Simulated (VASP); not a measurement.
Runs of VASP 6.6.1 on C. The structure is that of space group P6_3/mmc (No. 194), or close to it. The cells are those of the table. 

| cell | pressure (GPa) | largest force (eV/Å) |
| --- | --- | --- |
| a = 2.574, b = 2.488, c = 7.246 Å, angles 90.0, 90.0, 121.1°, 4 atoms | (a) | 0.37 |
| a = 2.344, b = 2.431, c = 7.246 Å, angles 90.0, 90.0, 118.8°, 4 atoms | 21.9 | 0.83 |
| a = 2.401, b = 2.445, c = 7.246 Å, angles 90.0, 90.0, 119.4°, 4 atoms | (b) | 0.34 |
| a = 2.516, b = 2.473, c = 7.246 Å, angles 90.0, 90.0, 120.6°, 4 atoms | -7.8 | 0.23 |
| a = 2.287, b = 2.417, c = 7.246 Å, angles 90.0, 90.0, 118.2°, 4 atoms | 35.1 | 1.49 |

Alike in all rows: task single point; level PBEsol; potentials or basis VASP PAW PBE potentials, release 64 (C); no spin polarisation; k mesh 18 × 18 × 6; cutoff (eV) 520; smearing gaussian 0.15 eV.

Fill in the values left out.

(a) -15.0; (b) 10.5.

Caveats: this functional lacks dispersion, which binds layers or chains, so the pressure and a relaxed spacing across them are unreliable; the PAW data sets were made with another functional, which shifts forces and pressure a little; the stress differs along the axes, from -40 to 0 GPa (at least some runs); the stress differs along the axes, from -0 to 56 GPa (at least some runs); the stress differs along the axes, from -0 to 26 GPa (at least some runs); the stress differs along the axes, from -21 to -0 GPa (at least some runs); the stress differs along the axes, from -0 to 89 GPa (at least some runs).

Timing: 5 timed runs behind this (PBEsol single point; inputs of 4 atoms) took 1.7 to 1.9 min of wall time each (median 1.8 min), on one MPI rank of AMD EPYC 9R45 (Zen 5). Launch command: `mpirun -np 1 vasp_std > vasp.out`. The hosts were shared, so the times are rough.
